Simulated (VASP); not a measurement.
# Si (P6_3/mmc) in VASP: settings compared

Aim: see how the results for Si move with the level of theory and the settings. Levels: PBE, r2SCAN. Tasks: single point.

All numbers are computed with VASP 6.6.1; they aren't measurements. Logs are shortened: lines on timing, memory, paths and dates and some standing lists are left out, and cuts for length are marked.

## Step 1: The cell of the first run

It takes space group P6_3/mmc (No. 194, hexagonal). Conventional cell: a = 3.832 Å, b = 3.832 Å, c = 6.341 Å, α = 90.00°, β = 90.00°, γ = 120.00°. Within 3.1 Å of Si (site symmetry 3m) lie 4 Si at 2.35 to 2.37 Å.

This isn't the form of Si at room conditions, which is diamond.

## Step 2: Single point, PBE

Input file INCAR:

```
SYSTEM = Si
PREC = Accurate ; ENCUT = 520
EDIFF = 1E-7 ; ISMEAR = 0
SIGMA = 0.01 ; LREAL = .False.
LASPH = .True. ; NELM = 60
ALGO = Normal ; ISIF = 2
LWAVE = .False. ; LCHARG = .False.
GGA = PE ; NBANDS = 16
```

Input file KPOINTS:

```
Automatic mesh
0
Gamma
  6 6 2
  0 0 0
```

Input file POSCAR:

```
Si
1.0
    3.8321295590      0.0000000000      0.0000000000
   -1.9160647795      3.3187215487      0.0000000000
    0.0000000000      0.0000000000      6.3412168605
Si
4
Direct
    0.3333333333      0.6666666667      0.0005609409
    0.6666666667      0.3333333333      0.5005609409
    0.3333333333      0.6666666667      0.3744390591
    0.6666666667      0.3333333333      0.8744390591
```

Potentials or basis: VASP PAW PBE potentials, release 64 (Si).

On the command line:

```bash
cat potpaw_PBE.64/Si/POTCAR > POTCAR
mpirun -np 1 vasp_std > vasp.out
```

OUTCAR:

```text
SYSTEM = Si
   PREC = Accurate
   ENCUT = 520
   EDIFF = 1E-7
   ISMEAR = 0
   LREAL = .False.
   LASPH = .True.
   NELM = 60
   ISIF = 2
   GGA = PE

 ion  position               nearest neighbor table
   1  0.333  0.667  0.001-   4 2.35   4 2.35   4 2.35   3 2.37
   2  0.667  0.333  0.501-   3 2.35   3 2.35   3 2.35   4 2.37
   3  0.333  0.667  0.374-   2 2.35   2 2.35   2 2.35   1 2.37
   4  0.667  0.333  0.874-   1 2.35   1 2.35   1 2.35   2 2.37

  LATTYP: Found a hexagonal cell.
 ALAT       =     3.8321295590
 C/A-ratio  =     1.6547501234

  Lattice vectors:

 A1 = (   3.8321295590,   0.0000000000,   0.0000000000)
 A2 = (  -1.9160647795,   3.3187215487,   0.0000000000)
 A3 = (   0.0000000000,   0.0000000000,   6.3412168605)

Analysis of symmetry for initial positions (statically):
=====================================================================
 Subroutine PRICEL returns:
 Original cell was already a primitive cell.

 Routine SETGRP: Setting up the symmetry group for a
 hexagonal supercell.

 Subroutine GETGRP returns: Found 24 space group operations
 (whereof  6 operations were pure point group operations)
 out of a pool of 24 trial point group operations.

The static configuration has the point symmetry C_3v.
 The point group associated with its full space group is D_6h.

Analysis of symmetry for dynamics (positions and initial velocities):
=====================================================================
 Subroutine PRICEL returns:
 Original cell was already a primitive cell.

 Routine SETGRP: Setting up the symmetry group for a
 hexagonal supercell.

 Subroutine GETGRP returns: Found 24 space group operations
 (whereof  6 operations were pure point group operations)
 out of a pool of 24 trial point group operations.

The dynamic configuration has the point symmetry C_3v.
 The point group associated with its full space group is D_6h.

 Subroutine INISYM returns: Found 24 space group operations
 (whereof  6 operations are pure point group operations),
 and found     1 'primitive' translations

----------------------------------------------------------------------------------------

                                     Primitive cell

  volume of cell :      80.6461

  direct lattice vectors                    reciprocal lattice vectors
     3.832129559  0.000000000  0.000000000     0.260951511  0.150660425  0.000000000
    -1.916064780  3.318721549  0.000000000     0.000000000  0.301320851  0.000000000
     0.000000000  0.000000000  6.341216861     0.000000000  0.000000000  0.157698439

  length of vectors
     3.832129559  3.832129559  6.341216861     0.301320851  0.301320851  0.157698439

  position of ions in fractional coordinates (direct lattice)
     0.333333333  0.666666667  0.000560941
     0.666666667  0.333333333  0.500560941
     0.333333333  0.666666667  0.374439059
     0.666666667  0.333333333  0.874439059

  ion indices of the primitive-cell ions
   primitive index   ion index
                 1           1
                 2           2
                 3           3
                 4           4

----------------------------------------------------------------------------------------

 KPOINTS: Automatic mesh

Automatic generation of k-mesh.
 Grid dimensions read from file:
 generate k-points for:    6    6    2

 Generating k-lattice:

  Cartesian coordinates                     Fractional coordinates (reciprocal lattice)
     0.043491919  0.025110071  0.000000000     0.166666667 -0.000000000  0.000000000
     0.000000000  0.050220142  0.000000000     0.000000000  0.166666667  0.000000000
     0.000000000  0.000000000  0.078849219     0.000000000  0.000000000  0.500000000

  Length of vectors
     0.050220142  0.050220142  0.078849219

  Shift w.r.t. Gamma in fractional coordinates (k-lattice)
     0.000000000  0.000000000  0.000000000

 Subroutine IBZKPT returns following result:
 ===========================================

 Found     14 irreducible k-points:

 Following reciprocal coordinates:
            Coordinates               Weight
  0.000000  0.000000  0.000000      1.000000
  0.166667 -0.000000  0.000000      6.000000
  0.333333  0.000000  0.000000      6.000000
  0.500000  0.000000  0.000000      3.000000
  0.166667  0.166667  0.000000      6.000000
  0.333333  0.166667  0.000000     12.000000
  0.333333  0.333333  0.000000      2.000000
  0.000000  0.000000  0.500000      1.000000
  0.166667 -0.000000  0.500000      6.000000
  0.333333  0.000000  0.500000      6.000000
  0.500000  0.000000  0.500000      3.000000
  0.166667  0.166667  0.500000      6.000000
  0.333333  0.166667  0.500000     12.000000
  0.333333  0.333333  0.500000      2.000000
   k-points           NKPTS =     14   k-points in BZ     NKDIM =     14   number of bands    NBANDS=     16
   number of dos      NEDOS =    301   number of ions     NIONS =      4
   total plane-waves  NPLWV =  43200
   dimension x,y,z NGX =    30 NGY =   30 NGZ =   48
   dimension x,y,z NGXF=    60 NGYF=   60 NGZF=   96
   ions per type =               4
   NGX,Y,Z   is equivalent  to a cutoff of  13.01, 13.01, 12.58 a.u.
   NGXF,Y,Z  is equivalent  to a cutoff of  26.03, 26.03, 25.17 a.u.
 SYSTEM =  Si
   PREC   = accura    normal or accurate (medium, high low for compatibility)
   ISTART =      0    job   : 0-new  1-cont  2-samecut
   ICHARG =      2    charge: 1-file 2-atom 10-const
   ISPIN  =      1    spin polarized calculation?
   LNONCOLLINEAR =      F non collinear calculations
   LSORBIT =      F    spin-orbit coupling
   LASPH  =      T    aspherical Exc in radial PAW
   ENCUT  =  520.0 eV  38.22 Ry    6.18 a.u.   7.13  7.13 11.79*2*pi/ulx,y,z
   NELM   =     60;   NELMIN=  2; NELMDL= -5     # of ELM steps
   EDIFF  = 0.1E-06   stopping-criterion for ELM
   LREAL  =      F    real-space projection
   EDIFFG = 0.1E-05   stopping-criterion for IOM
   NSW    =      0    number of steps for IOM
   IBRION =     -1    ionic relax: 0-MD 1-quasi-New 2-CG
   NFREE  =      0    steps in history (QN), initial steepest desc. (CG)
   ISIF   =      2    stress and relaxation
   ISYM   =      2    0-nonsym 1-usesym 2-fastsym
   POTIM  = 0.5000    time-step for ionic-motion
   TEBEG  =    0.0;   TEEND  =   0.0 temperature during run
   PSTRESS=    0.0 pullay stress
   NELECT =      16.0000    total number of electrons
   NUPDOWN=      -1.0000    fix difference up-down
   EMIN   =  10.00;   EMAX   =-10.00  energy-range for DOS
   EFERMI =   0.00;   METHOD = LEGACY
   ISMEAR =     0;   SIGMA  =   0.01  broadening in eV -4-tet -1-fermi 0-gaus
   EFERMI_NEDOS =   21; number of points for ismear=-14 and -15
   IALGO  =     38    algorithm
   IMIX   =      4    mixing-type and parameters
     AMIX     =   0.40;   BMIX     =  1.00
     AMIX_MAG =   1.60;   BMIX_MAG =  1.00
  volume/ion in A,a.u.               =      20.16       136.06
  Fermi-wavevector in a.u.,A,eV,Ry     =   0.954817  1.804343 12.404107  0.911676
  Thomas-Fermi vector in A             =   2.083599
   LORBIT       =      0    0 simple, 1 ext, 2 COOP (PROOUT), +10 PAW based schemes
   GGA     = PE    functional components
   LHFCALC =     F    Hartree Fock is set to
   AEXX    =    0.0000 exact exchange contribution
   IVDW    =     0    specifies the selected vdW correction
   LEPSILON=     F    determine dielectric tensor
   LRPA    =     F    only Hartree local field effects (RPA)
 non-spin polarized calculation
 Gauss-broadening in eV      SIGMA  =   0.01
  energy-cutoff  :      520.00
  volume of cell :       80.65
 maximum number of plane-waves:      2208
 NGX is ok and might be reduce to    30

 number of electron      16.0000000 magnetization

 Free energy of the ion-electron system (eV)
  ---------------------------------------------------
  ext. energy  EPLUGINS =         0.00000000
  ---------------------------------------------------
  free energy    TOTEN  =       -21.64408331 eV

  energy without entropy =      -21.64408331  energy(sigma->0) =      -21.64408331

 E-fermi :   6.1015     XC(G=0):  -9.3751

 val. band max:        6.0164404607   @ k =   0.0000   0.0000   0.0000
 cond. band min:       6.4403668529   @ k =   0.5000   0.0000   0.0000
 fundamental gap:      0.4239263922
 Fermi energy:         6.1014945340

 k-point     1 :       0.0000    0.0000    0.0000
  band No.  band energies     occupation
      1      -6.1654      2.00000
      2      -3.8909      2.00000
      3      -1.1951      2.00000
      4       4.5058      2.00000
      5       4.5058      2.00000
      6       5.6535      2.00000
[... 8 lines left out ...]
     15      10.1830      0.00000
     16      11.9421      0.00000

 k-point     2 :       0.1667   -0.0000    0.0000
  band No.  band energies     occupation
      1      -5.8442      2.00000
      2      -3.5625      2.00000
      3      -1.0499      2.00000
      4       2.6348      2.00000
      5       3.9605      2.00000
      6       4.1662      2.00000
[... 8 lines left out ...]
     15      11.3129      0.00000
     16      11.7030      0.00000

 k-point     3 :       0.3333    0.0000    0.0000
  band No.  band energies     occupation
      1      -4.9279      2.00000
      2      -2.6166      2.00000
      3      -1.3311      2.00000
      4       1.1240      2.00000
      5       1.6220      2.00000
      6       3.2443      2.00000
[... 8 lines left out ...]
     15      13.0033      0.00000
     16      13.1243      0.00000

 k-point     4 :       0.5000    0.0000    0.0000
  band No.  band energies     occupation
      1      -3.9838      2.00000
      2      -2.4112      2.00000
      3      -1.6099      2.00000
      4       0.0438      2.00000
      5       1.3607      2.00000
      6       2.9724      2.00000
[... 8 lines left out ...]
     15      12.4643      0.00000
     16      14.1581      0.00000

 k-point     5 :       0.1667    0.1667    0.0000
  band No.  band energies     occupation
      1      -5.2202      2.00000
      2      -2.9204      2.00000
      3      -1.0598      2.00000
      4       1.5118      2.00000
      5       2.4718      2.00000
      6       2.6555      2.00000
[... 8 lines left out ...]
     15      10.9143      0.00000
     16      12.5196      0.00000

 k-point     6 :       0.3333    0.1667    0.0000
  band No.  band energies     occupation
      1      -4.1102      2.00000
      2      -2.0604      2.00000
      3      -1.7552      2.00000
      4       0.5292      2.00000
      5       1.3371      2.00000
      6       1.9755      2.00000
[... 8 lines left out ...]
     15      12.4076      0.00000
     16      12.5058      0.00000

 k-point     7 :       0.3333    0.3333    0.0000
  band No.  band energies     occupation
      1      -3.0168      2.00000
      2      -3.0168      2.00000
      3      -0.5643      2.00000
      4      -0.5643      2.00000
      5       0.8493      2.00000
      6       2.4419      2.00000
[... 8 lines left out ...]
     15      11.8528      0.00000
     16      11.8528      0.00000

 k-point     8 :       0.0000    0.0000    0.5000
  band No.  band energies     occupation
      1      -5.3801      2.00000
      2      -5.3801      2.00000
      3       1.7774      2.00000
      4       1.7774      2.00000
      5       5.0950      2.00000
      6       5.0950      2.00000
[... 8 lines left out ...]
     15      12.8061      0.00000
     16      12.8061      0.00000

 k-point     9 :       0.1667   -0.0000    0.5000
  band No.  band energies     occupation
      1      -5.0616      2.00000
      2      -5.0616      2.00000
      3       1.6846      2.00000
      4       1.6846      2.00000
      5       3.5396      2.00000
      6       3.5396      2.00000
[... 8 lines left out ...]
     15      11.5452      0.00000
     16      11.5452      0.00000

 k-point    10 :       0.3333    0.0000    0.5000
  band No.  band energies     occupation
      1      -4.1620      2.00000
      2      -4.1620      2.00000
      3       0.1213      2.00000
      4       0.1213      2.00000
      5       3.2213      2.00000
      6       3.2213      2.00000
[... 8 lines left out ...]
     15      13.3990      0.00000
     16      13.3990      0.00000

 k-point    11 :       0.5000    0.0000    0.5000
  band No.  band energies     occupation
      1      -3.2909      2.00000
      2      -3.2909      2.00000
      3      -1.2327      2.00000
      4      -1.2327      2.00000
      5       3.5586      2.00000
      6       3.5586      2.00000
[... 8 lines left out ...]
     15      13.9706      0.00000
     16      13.9706      0.00000

 k-point    12 :       0.1667    0.1667    0.5000
  band No.  band energies     occupation
      1      -4.4466      2.00000
      2      -4.4466      2.00000
      3       0.7945      2.00000
      4       0.7945      2.00000
      5       3.2259      2.00000
      6       3.2259      2.00000
[... 8 lines left out ...]
     15      11.5848      0.00000
     16      11.5848      0.00000

 k-point    13 :       0.3333    0.1667    0.5000
  band No.  band energies     occupation
      1      -3.3930      2.00000
      2      -3.3930      2.00000
      3      -0.8283      2.00000
      4      -0.8283      2.00000
      5       2.4291      2.00000
      6       2.4291      2.00000
[... 8 lines left out ...]
     15      12.7780      0.00000
     16      12.7780      0.00000

 k-point    14 :       0.3333    0.3333    0.5000
  band No.  band energies     occupation
      1      -2.7295      2.00000
      2      -2.7295      2.00000
      3      -1.3929      2.00000
      4      -1.3929      2.00000
      5       1.5482      2.00000
      6       1.5482      2.00000
[... 8 lines left out ...]
     15      12.3079      0.00000
     16      12.3079      0.00000

------------------------ aborting loop because EDIFF is reached ----------------------------------------

  FORCE on cell =-STRESS in cart. coord.  units (eV):
  Direction    XX          YY          ZZ          XY          YZ          ZX
  --------------------------------------------------------------------------------------
  -------------------------------------------------------------------------------------
  Total        0.7091178      0.7091178      0.4989327      0.0000000      0.0000000      0.0000000
  in kB       14.0878716     14.0878716      9.9121748      0.0000000      0.0000000      0.0000000
  external PRESSURE =      12.6959727 kB  Pullay stress =       0.0000000 kB

 VOLUME and BASIS-vectors are now :
 -----------------------------------------------------------------------------
  energy-cutoff  :      520.00
  volume of cell :       80.65
      direct lattice vectors                 reciprocal lattice vectors
     3.832129559  0.000000000  0.000000000     0.260951511  0.150660425  0.000000000
    -1.916064780  3.318721549  0.000000000     0.000000000  0.301320851  0.000000000
     0.000000000  0.000000000  6.341216861     0.000000000  0.000000000  0.157698439

 POSITION                                       TOTAL-FORCE (eV/Angst)
 -----------------------------------------------------------------------------------
     -0.00000      2.21248      0.00356        -0.000000      0.000000     -0.040882
      1.91606      1.10624      3.17417        -0.000000     -0.000000     -0.040882
     -0.00000      2.21248      2.37440         0.000000      0.000000      0.040882
      1.91606      1.10624      5.54501         0.000000     -0.000000      0.040882
 -----------------------------------------------------------------------------------
    total drift:                               -0.000000      0.000000     -0.000000

  FREE ENERGIE OF THE ION-ELECTRON SYSTEM (eV)
  ---------------------------------------------------
  free  energy   TOTEN  =       -21.6440833071 eV

  energy  without entropy=      -21.6440833071  energy(sigma->0) =      -21.64408331
```

Wall time 24 s (1 thread of Intel Xeon Platinum 8259CL at 2.50GHz (Skylake/Cascade Lake), shared host); peak memory 0.19 GiB.

Results:

```yaml
Free_energy: -21.6441 eV
Pressure: 1.3 GPa
Largest_force: 0.041 eV/Å
Band_gap_on_the_k_mesh: 0.42 eV (least direct gap 1.04 eV)
```

Forces on the atoms (eV/Å):
```
Si   0.000  0.000 -0.041
Si   0.000  0.000 -0.041
Si   0.000  0.000  0.041
Si   0.000  0.000  0.041
```

Caveat: the k points lie up to 0.50 Å⁻¹ apart.

## Step 3: Single point, r2SCAN

POSCAR is that of step 2.

Input file INCAR.step1:

```
  ALGO = Normal
  EDIFF = 1E-4
  ENCUT = 520
  GGA = PE
  ISMEAR = 0
  LASPH = T
  LCHARG = F
  LREAL = F
  LWAVE = T
  NBANDS = 16
  NELM = 60
  PREC = Accurate
  SIGMA = 0.01
```

Input file INCAR.step2:

```
  ALGO = Normal
  EDIFF = 1E-6
  ENCUT = 520
  ISIF = 2
  ISMEAR = 0
  ISTART = 1
  LASPH = T
  LCHARG = T
  LELF = T
  LMIXTAU = T
  LREAL = F
  LVHAR = T
  LWAVE = F
  METAGGA = R2SCAN
  NBANDS = 16
  NELM = 60
  PREC = Accurate
  SIGMA = 0.01
```

Input file KPOINTS:

```
k-points
0
Gamma
  6 6 2
```

Potentials or basis: VASP PAW PBE potentials, release 64 (Si).

On the command line:

```bash
cat potpaw_PBE.64/Si/POTCAR > POTCAR
cp INCAR.step1 INCAR
mpirun -np 1 vasp_std > vasp.out
cp INCAR.step2 INCAR
mpirun -np 1 vasp_std > vasp.out
```

Wall time 76 s (1 thread of Intel Xeon Platinum 8259CL at 2.50GHz (Skylake/Cascade Lake), shared host); peak memory 0.2 GiB.

It converged, with:

```yaml
Free_energy: -35.0421 eV
Pressure: -0.1 GPa
Largest_force: 0.039 eV/Å
Band_gap_on_the_k_mesh: 0.62 eV (least direct gap 1.38 eV)
```

Forces on the atoms (eV/Å):
```
Si   0.000  0.000 -0.039
Si   0.000  0.000 -0.039
Si   0.000  0.000  0.039
Si   0.000  0.000  0.039
```

Stress tensor (GPa, compression positive):
```
-0.06  0.00  0.00
 0.00 -0.06  0.00
 0.00  0.00 -0.30
```

Levels at points of the mesh, in eV from the valence-band top:
```csv
k point,band 5,band 6,band 7,band 8,band 9,band 10,band 11,band 12
"(0.00, 0.00, 0.00)",-1.60,-0.38,0.00,0.00,1.38,2.17,2.17,2.55
"(0.50, 0.00, 0.00)",-4.87,-3.22,-3.10,-1.53,0.62,2.65,3.23,3.34
"(0.00, 0.00, 0.50)",-0.98,-0.98,-0.98,-0.98,2.15,2.15,3.20,3.20
"(0.50, 0.00, 0.50)",-2.58,-2.58,-2.55,-2.55,1.15,1.15,1.90,1.90
```

Caveat: the k points lie up to 0.50 Å⁻¹ apart; the PAW data sets were made with another functional, which shifts forces and pressure a little. A k mesh can miss the band edges.
